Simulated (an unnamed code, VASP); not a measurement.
**One calculation of GdRu3, two programs**

```
Gd Ru
1.0
     3.99238    0.00000    0.00000
     0.00000    3.99238    0.00000
     0.00000    0.00000    3.99238
Gd Ru
1 3
Direct
  0.00000 0.00000 0.00000
  0.00000 0.50000 0.50000
  0.50000 0.50000 0.00000
  0.50000 0.00000 0.50000
```

Alike in both runs: task single point; functional PBE; k mesh 8 × 8 × 8; occupations gaussian, width 0.05 eV; collinear spin; Hubbard terms Gd f U = 6.0 eV.

|  | VASP | unnamed code |
| --- | --- | --- |
| version | VASP 6.6.1 | unnamed code |
| potentials or method | VASP PAW PBE potentials, release 64 (Gd, Ru_pv) | scalar-relativistic, plane waves, PAW |
| plane-wave cutoff (eV) | 520 | 420 |
| valence electrons in the cell | 60 | 66 |

```csv
,VASP,unnamed code,unnamed code less VASP
gap on the k mesh at the Fermi level (eV),none,none,-
pressure (GPa),10.8,10.7,-0.15
net moment per atom (μB),1.61,1.56,-0.055
size of the moment on the site where the two differ most (μB),6.88,7.01,+0.124
```

Site moments also hang on the region over which each program counts them. The programs project onto different local orbitals, so the same U acts differently, and such runs can settle in different states. A gap of «none» marks a metal or a gap that the smearing closes. VASP's potentials hold 60 valence electrons a cell and the unnamed code's 66, so a difference there can come from the potentials and not from the codes. The unnamed code's warnings: filled band counts differ across k points.

Neither program's run includes spin-orbit coupling.

Time and hardware:

|  | VASP | unnamed code |
| --- | --- | --- |
| wall time | not given | 13 s |
| run on | 1 core | 2 threads |
| processor | virtual AMD Turin | Arm Neoverse V2 |
| launch command | `mpirun -np 1 vasp_std > vasp.out` | `dft run input.yaml --threads 2 --pin off --max-ram 2662MiB --backend cpu --events-out ev --progress --plain --runs-dir out` |

Each run was timed once on a host shared with other jobs, which can slow it. A run may also have computed things that aren't shown. The unnamed code was a development build. These times show the scale of the cost.
